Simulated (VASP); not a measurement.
InS3, 8 atoms in the cell. The structure is hexagonal, space group P6_3/m (No. 176). Conventional cell: a = 5.774 Å, b = 5.774 Å, c = 5.857 Å, α = 90.00°, β = 90.00°, γ = 120.00°. Within 3.4 Å of In (site symmetry -6) lie 12 S at 2.51 to 3.34 Å. Within 3.5 Å of S (site symmetry m) lie 4 In at 2.51 to 3.34 Å and 8 S at 2.77 to 3.45 Å. 

| Item | Value |
| --- | --- |
| Program | VASP 6.6.1 |
| Task | relaxation of cell and atoms |
| Functional | PBE |
| Potentials or basis | VASP PAW PBE potentials, release 64 (In_d, S) |
| Cutoff | 500 eV |
| k mesh | 6 × 6 × 6 |
| Occupations | gaussian, width 0.1 eV |
| Spin | no spin polarisation |
| Dipole correction | no |
| Further INCAR settings | ALGO = Normal; EDIFF = 1e-07; IBRION = 2; EDIFFG = -0.01; NSW = 100; ISIF = 3 |

Potentials or basis: VASP PAW PBE potentials, release 64 (In_d, S).

The run is started by

```console
$ cat potpaw_PBE.64/In_d/POTCAR potpaw_PBE.64/S/POTCAR > POTCAR
$ mpirun -np 1 vasp_std > vasp.out
```

Hardware: 1 thread of Oxide Virtual Turin-like Processor (shared host).

**Question.** How long does it take, and how much memory?

**Answer.** Run time: 34 min on 1 thread of Oxide Virtual Turin-like Processor (shared host), peak memory 0.35 GiB. Counts: scf iterations 141, k points 32, ion steps 16.
